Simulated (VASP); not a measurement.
A run of VASP 6.6.1 is set up as follows.

Contents of INCAR:

```
SYSTEM = Sr
PREC = Accurate ; ENCUT = 520
EDIFF = 1E-7 ; ISMEAR = 0
SIGMA = 0.15 ; LREAL = .FALSE.
LASPH = .TRUE. ; NELM = 100
ALGO = Fast ; ISIF = 2
LWAVE = .FALSE. ; LCHARG = .FALSE.
NBANDS = 11
```

Contents of KPOINTS:

```
regular mesh
0
G
  14 14 14
  0 0 0
```

The input POSCAR:

```
Sr
1.0
   -2.4977500000      2.4977500000      2.3886250000
    2.4977500000     -2.4977500000      2.3886250000
    2.4977500000      2.4977500000     -2.3886250000
Sr
1
Direct
    0.0000000000      0.0000000000      0.0000000000
```

Potentials or basis: VASP PAW LDA potentials, release 64 (Sr_sv).

The run is started by

```sh
$ cat potpaw_LDA.64/Sr_sv/POTCAR > POTCAR
$ mpirun -np 1 vasp_std > vasp.out
```

(1) What does it give for the pressure?

(2) Predict the band gap on the k mesh.

## Answers

(1) -2.1 GPa.

(2) zero (bands 5 and 6 overlap by 0.26 eV).

Caveat: the cell differs from its parent crystal (strain +0.030 along x and y, -0.015 along z).

Cost: the LDA single point behind this took 2 min of wall time on one MPI rank of Intel Xeon Platinum 8488C (Sapphire Rapids). The host was shared, so the time is rough.
